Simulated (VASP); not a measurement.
Write the native input for VASP 6.6.1 that does the following.

- Task: single point
- Functional: PBE
- Potentials or basis: VASP PAW PBE potentials, release 64 (Ba_sv, Al, Ag_sv_GW, C, N)
- Cutoff: 700 eV
- k mesh: 4 × 4 × 4
- Occupations: gaussian, width 0.1 eV
- Spin: no spin polarisation
- Dipole correction: no
- Further INCAR settings: LREAL = Auto; ALGO = Normal; EDIFF = 1e-06; NBANDS = 56

The structure of BaAlAgC6N6 lies in POSCAR:

```
BaAlAgC6N6
1.0
    0.0000000000      5.5549637999      5.5549637999
    5.5549637999      0.0000000000      5.5549637999
    5.5549637999      5.5549637999      0.0000000000
Ba Al Ag C N
1 1 1 6 6
Direct
    0.7500000000      0.7500000000      0.7500000000
    0.5000000000      0.5000000000      0.5000000000
    0.0000000000      0.0000000000      0.0000000000
    0.7816845258      0.2183154742      0.2183154742
    0.2183154742      0.2183154742      0.7816845258
    0.7816845258      0.2183154742      0.7816845258
    0.2183154742      0.7816845258      0.7816845258
    0.7816845258      0.7816845258      0.2183154742
    0.2183154742      0.7816845258      0.2183154742
    0.6761915466      0.3238084534      0.3238084534
    0.3238084534      0.3238084534      0.6761915466
    0.6761915466      0.3238084534      0.6761915466
    0.3238084534      0.6761915466      0.6761915466
    0.6761915466      0.6761915466      0.3238084534
    0.3238084534      0.6761915466      0.3238084534
```

The input as run:

INCAR

```
  PREC = Accurate
  ENCUT = 700
  EDIFF = 1E-6
  ISMEAR = 0
  SIGMA = 0.1
  LREAL = Auto
  LASPH = T
  NELM = 120
  ALGO = Normal
  ISIF = 2
  LWAVE = F
  LCHARG = F
  GGA = PE
  NBANDS = 56
  GGA_COMPAT = F
```

KPOINTS

```
regular mesh
0
Gamma
  4 4 4
```

Potentials or basis: VASP PAW PBE potentials, release 64 (Ba_sv, Al, Ag_sv_GW, C, N).

Command:

```bash
$ cat potpaw_PBE.64/Ba_sv/POTCAR potpaw_PBE.64/Al/POTCAR potpaw_PBE.64/Ag_sv_GW/POTCAR potpaw_PBE.64/C/POTCAR potpaw_PBE.64/N/POTCAR > POTCAR
$ mpirun -np 1 vasp_std > vasp.out
```

It gave:

The pressure is 0.3 GPa and the largest force is 0.381 eV/Å. The band gap on the k mesh is 1.58 eV (least direct gap 1.61 eV).

Caveat: spin-orbit coupling is left out, which moves the levels of the heavy elements.

It took 7 min on 1 thread of Intel(R) Xeon(R) 6975P-C (Granite Rapids), with other jobs on the host, peak memory 0.82 GiB.
